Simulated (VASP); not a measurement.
# GaN in VASP: single point with PBE

Aim: the single point of GaN with PBE.

Everything below comes from runs of VASP 6.6.1. Logs are shortened: lines on timing, memory, paths and dates and some standing lists are left out, and cuts for length are marked.

### 1 The cell of the first run

The cell holds a slab with vacuum, 2 atoms: a = 3.243 Å, b = 3.243 Å, c = 23.180 Å, α = 90.00°, β = 90.00°, γ = 120.00°.

### 2 Single point, PBE

INCAR reads:

```
PREC     = Accurate       # precision mode
ENCUT    = 520            # plane-wave cutoff, eV
EDIFF    = 1E-6           # SCF threshold, eV
ISMEAR   = 0              # smearing method
SIGMA    = 0.04           # smearing width, eV
LREAL    = F              # projectors in reciprocal space
LASPH    = T              # aspherical terms in the spheres
NELM     = 120            # most SCF steps
ALGO     = Normal         # electronic algorithm
ISIF     = 2              # what is computed and relaxed
LWAVE    = F              # write WAVECAR
LCHARG   = T              # write CHGCAR
LDIPOL   = T            
IDIPOL   = 3            
DIPOL    = 0.5 0.5 0.301
GGA      = PE             # functional
LELF     = T              # ELF
LVHAR    = T            
LVACPOTAV= T            
NBANDS   = 16             # bands
GGA_COMPAT= F            
NELMDL   = -8
```

KPOINTS reads:

```
regular mesh
0
Gamma
  12 12 1
```

POSCAR reads:

```
GaN
1.0
    3.2431351871      0.0000000000      0.0000000000
   -1.6215675935      2.8086374599      0.0000000000
    0.0000000000      0.0000000000     23.1800000000
Ga N
1 1
Direct
    0.3333333333      0.6666666667      0.3014421249
    0.6666666667      0.3333333333      0.3014269983
```

Potentials or basis: VASP PAW PBE potentials, release 64 (Ga_d, N).

Run with:

```sh
$ cat potpaw_PBE.64/Ga_d/POTCAR potpaw_PBE.64/N/POTCAR > POTCAR
$ mpirun -np 1 vasp_std > vasp.out
```

OUTCAR:

```text
PREC = Accurate
   ENCUT = 520
   EDIFF = 1E-6
   ISMEAR = 0
   LREAL = F
   LASPH = T
   NELM = 120
   ISIF = 2
   GGA = PE
   NELMDL = -8

 ion  position               nearest neighbor table
   1  0.333  0.667  0.301-   2 1.87   2 1.87   2 1.87
   2  0.667  0.333  0.301-   1 1.87   1 1.87   1 1.87

  LATTYP: Found a hexagonal cell.
 ALAT       =     3.2431351871
 C/A-ratio  =     7.1474047990

  Lattice vectors:

 A1 = (   3.2431351871,   0.0000000000,   0.0000000000)
 A2 = (  -1.6215675935,   2.8086374599,   0.0000000000)
 A3 = (   0.0000000000,   0.0000000000,  23.1800000000)

Analysis of symmetry for initial positions (statically):
=====================================================================
 Subroutine PRICEL returns:
 Original cell was already a primitive cell.

 Routine SETGRP: Setting up the symmetry group for a
 hexagonal supercell.

 Subroutine GETGRP returns: Found  6 space group operations
 (whereof  6 operations were pure point group operations)
 out of a pool of 24 trial point group operations.

The static configuration has the point symmetry C_3v.

Analysis of symmetry for dynamics (positions and initial velocities):
=====================================================================
 Subroutine PRICEL returns:
 Original cell was already a primitive cell.

 Routine SETGRP: Setting up the symmetry group for a
 hexagonal supercell.

 Subroutine GETGRP returns: Found  6 space group operations
 (whereof  6 operations were pure point group operations)
 out of a pool of 24 trial point group operations.

The dynamic configuration has the point symmetry C_3v.

 Subroutine INISYM returns: Found  6 space group operations
 (whereof  6 operations are pure point group operations),
 and found     1 'primitive' translations

----------------------------------------------------------------------------------------

                                     Primitive cell

  volume of cell :     211.1418

  direct lattice vectors                    reciprocal lattice vectors
     3.243135187  0.000000000  0.000000000     0.308343607  0.178022264  0.000000000
    -1.621567594  2.808637460  0.000000000     0.000000000  0.356044528  0.000000000
     0.000000000  0.000000000 23.180000000     0.000000000  0.000000000  0.043140638

  length of vectors
     3.243135187  3.243135187 23.180000000     0.356044528  0.356044528  0.043140638

  position of ions in fractional coordinates (direct lattice)
     0.333333333  0.666666667  0.301442125
     0.666666667  0.333333333  0.301426998

  ion indices of the primitive-cell ions
   primitive index   ion index
                 1           1
                 2           2

----------------------------------------------------------------------------------------

 KPOINTS: regular mesh

Automatic generation of k-mesh.
 Grid dimensions read from file:
 generate k-points for:   12   12    1

 Generating k-lattice:

  Cartesian coordinates                     Fractional coordinates (reciprocal lattice)
     0.025695301  0.014835189  0.000000000     0.083333333 -0.000000000  0.000000000
     0.000000000  0.029670377  0.000000000     0.000000000  0.083333333  0.000000000
     0.000000000  0.000000000  0.043140638     0.000000000  0.000000000  1.000000000

  Length of vectors
     0.029670377  0.029670377  0.043140638

  Shift w.r.t. Gamma in fractional coordinates (k-lattice)
     0.000000000  0.000000000  0.000000000

 Subroutine IBZKPT returns following result:
 ===========================================

 Found     19 irreducible k-points:

 Following reciprocal coordinates:
            Coordinates               Weight
  0.000000  0.000000  0.000000      1.000000
  0.083333  0.000000  0.000000      6.000000
  0.166667 -0.000000  0.000000      6.000000
  0.250000  0.000000  0.000000      6.000000
  0.333333  0.000000  0.000000      6.000000
  0.416667  0.000000  0.000000      6.000000
[... 11 lines left out ...]
  0.333333  0.250000  0.000000     12.000000
  0.333333  0.333333  0.000000      2.000000
   k-points           NKPTS =     19   k-points in BZ     NKDIM =     19   number of bands    NBANDS=     16
   number of dos      NEDOS =    301   number of ions     NIONS =      2
   total plane-waves  NPLWV = 103680
   dimension x,y,z NGX =    24 NGY =   24 NGZ =  180
   dimension x,y,z NGXF=    48 NGYF=   48 NGZF=  360
   ions per type =               1   1
   NGX,Y,Z   is equivalent  to a cutoff of  12.30, 12.30, 12.91 a.u.
   NGXF,Y,Z  is equivalent  to a cutoff of  24.61, 24.61, 25.82 a.u.
 SYSTEM =  unknown system
   PREC   = accura    normal or accurate (medium, high low for compatibility)
   ISTART =      0    job   : 0-new  1-cont  2-samecut
   ICHARG =      2    charge: 1-file 2-atom 10-const
   ISPIN  =      1    spin polarized calculation?
   LNONCOLLINEAR =      F non collinear calculations
   LSORBIT =      F    spin-orbit coupling
   LASPH  =      T    aspherical Exc in radial PAW
   ENCUT  =  520.0 eV  38.22 Ry    6.18 a.u.   6.03  6.03 43.10*2*pi/ulx,y,z
   NELM   =    120;   NELMIN=  2; NELMDL= -8     # of ELM steps
   EDIFF  = 0.1E-05   stopping-criterion for ELM
   LREAL  =      F    real-space projection
[... 7 lines left out ...]
   TEBEG  =    0.0;   TEEND  =   0.0 temperature during run
   PSTRESS=    0.0 pullay stress
   NELECT =      18.0000    total number of electrons
   NUPDOWN=      -1.0000    fix difference up-down
   EMIN   =  10.00;   EMAX   =-10.00  energy-range for DOS
   EFERMI =   0.00;   METHOD = LEGACY
   ISMEAR =     0;   SIGMA  =   0.04  broadening in eV -4-tet -1-fermi 0-gaus
   EFERMI_NEDOS =   21; number of points for ismear=-14 and -15
   IALGO  =     38    algorithm
   IMIX   =      4    mixing-type and parameters
     AMIX     =   0.40;   BMIX     =  1.00
     AMIX_MAG =   1.60;   BMIX_MAG =  1.00
  volume/ion in A,a.u.               =     105.57       712.43
  Fermi-wavevector in a.u.,A,eV,Ry     =   0.720512  1.361569  7.063286  0.519137
  Thomas-Fermi vector in A             =   1.809982
   LORBIT       =      0    0 simple, 1 ext, 2 COOP (PROOUT), +10 PAW based schemes
   GGA     = PE    functional components
   LHFCALC =     F    Hartree Fock is set to
   AEXX    =    0.0000 exact exchange contribution
   IVDW    =     0    specifies the selected vdW correction
   LEPSILON=     F    determine dielectric tensor
   LRPA    =     F    only Hartree local field effects (RPA)
 non-spin polarized calculation
 Gauss-broadening in eV      SIGMA  =   0.04
  energy-cutoff  :      520.00
  volume of cell :      211.14
 maximum number of plane-waves:      5742
   NGX = 13   NGY = 13   NGZ = 87

 dipolmoment           0.000000      0.000000      0.000021 electrons x Angstroem

 number of electron      17.9999997 magnetization

 dipolmoment           0.000000      0.000000     -0.000100 electrons x Angstroem

 Free energy of the ion-electron system (eV)
  ---------------------------------------------------
  ext. energy  EPLUGINS =         0.00000000
  ---------------------------------------------------
  free energy    TOTEN  =       -11.44422734 eV

  energy without entropy =      -11.44422734  energy(sigma->0) =      -11.44422734

 E-fermi :  -3.9443     XC(G=0):  -1.8887

 val. band max:       -4.1910743656   @ k =   0.3333   0.3333   0.0000
 cond. band min:      -2.2120895383   @ k =   0.0000   0.0000   0.0000
 fundamental gap:      1.9789848272
 Fermi energy:        -3.9442707271

 k-point     1 :       0.0000    0.0000    0.0000
  band No.  band energies     occupation
      1     -19.3473      2.00000
      2     -17.5932      2.00000
      3     -17.5932      2.00000
      4     -17.3929      2.00000
      5     -17.3929      2.00000
      6     -16.6999      2.00000
[... 8 lines left out ...]
     15       2.5440      0.00000
     16       2.8590      0.00000

 k-point     2 :       0.0833    0.0000    0.0000
  band No.  band energies     occupation
      1     -19.2985      2.00000
      2     -17.5981      2.00000
      3     -17.5754      2.00000
      4     -17.4004      2.00000
      5     -17.3940      2.00000
      6     -16.6604      2.00000
[... 8 lines left out ...]
     15       2.6903      0.00000
     16       2.9323      0.00000

 k-point     3 :       0.1667   -0.0000    0.0000
  band No.  band energies     occupation
      1     -19.1699      2.00000
      2     -17.6055      2.00000
      3     -17.5261      2.00000
      4     -17.4209      2.00000
      5     -17.3970      2.00000
      6     -16.5374      2.00000
[... 8 lines left out ...]
     15       3.1074      0.00000
     16       3.1417      0.00000

 k-point     4 :       0.2500    0.0000    0.0000
  band No.  band energies     occupation
      1     -19.0097      2.00000
      2     -17.6014      2.00000
      3     -17.4571      2.00000
      4     -17.4482      2.00000
      5     -17.4012      2.00000
      6     -16.3183      2.00000
[... 8 lines left out ...]
     15       3.5174      0.00000
     16       3.6697      0.00000
[... 229 lines left out ...]
 k-point    17 :       0.2500    0.2500    0.0000
  band No.  band energies     occupation
      1     -18.7443      2.00000
      2     -17.6003      2.00000
      3     -17.4843      2.00000
      4     -17.4263      2.00000
      5     -17.3332      2.00000
      6     -15.5193      2.00000
[... 8 lines left out ...]
     15       5.1899      0.00000
     16       5.3068      0.00000

 k-point    18 :       0.3333    0.2500    0.0000
  band No.  band energies     occupation
      1     -18.7036      2.00000
      2     -17.5958      2.00000
      3     -17.4876      2.00000
      4     -17.4339      2.00000
      5     -17.3214      2.00000
      6     -15.2870      2.00000
[... 8 lines left out ...]
     15       6.0957      0.00000
     16       6.1957      0.00000

 k-point    19 :       0.3333    0.3333    0.0000
  band No.  band energies     occupation
      1     -18.6857      2.00000
      2     -17.5997      2.00000
      3     -17.4854      2.00000
      4     -17.4402      2.00000
      5     -17.3206      2.00000
      6     -15.1924      2.00000
[... 8 lines left out ...]
     15       6.8170      0.00000
     16       7.1687      0.00000

------------------------ aborting loop because EDIFF is reached ----------------------------------------

  FORCE on cell =-STRESS in cart. coord.  units (eV):
  Direction    XX          YY          ZZ          XY          YZ          ZX
  --------------------------------------------------------------------------------------
  -------------------------------------------------------------------------------------
  Total       -1.0497015     -1.0497015     -0.0106758     -0.0000000      0.0000000     -0.0000000
  in kB       -7.9653017     -7.9653017     -0.0810094     -0.0000000      0.0000000     -0.0000000
  external PRESSURE =      -5.3372043 kB  Pullay stress =       0.0000000 kB

 VOLUME and BASIS-vectors are now :
 -----------------------------------------------------------------------------
  energy-cutoff  :      520.00
  volume of cell :      211.14
      direct lattice vectors                 reciprocal lattice vectors
     3.243135187  0.000000000  0.000000000     0.308343607  0.178022264  0.000000000
    -1.621567594  2.808637460  0.000000000     0.000000000  0.356044528  0.000000000
     0.000000000  0.000000000 23.180000000     0.000000000  0.000000000  0.043140638

 POSITION                                       TOTAL-FORCE (eV/Angst)
 -----------------------------------------------------------------------------------
     -0.00000      1.87242      6.98743        -0.000000     -0.000000     -0.001364
      1.62157      0.93621      6.98708         0.000000      0.000000      0.001364
 -----------------------------------------------------------------------------------
    total drift:                                0.000005     -0.000003     -0.000146

  FREE ENERGIE OF THE ION-ELECTRON SYSTEM (eV)
  ---------------------------------------------------
  free  energy   TOTEN  =       -11.4442273446 eV

  energy  without entropy=      -11.4442273446  energy(sigma->0) =      -11.44422734

 vacuum level on the upper side and lower side of the slab         1.115         1.117
```

Run time: 3.1 min. Hardware: 1 thread of Intel Xeon 8259CL, shared host; peak memory 0.31 GiB.

Results:

```yaml
Free_energy: -11.4442 eV
Band_gap_on_the_k_mesh: 1.98 eV (least direct gap 2.36 eV)
```
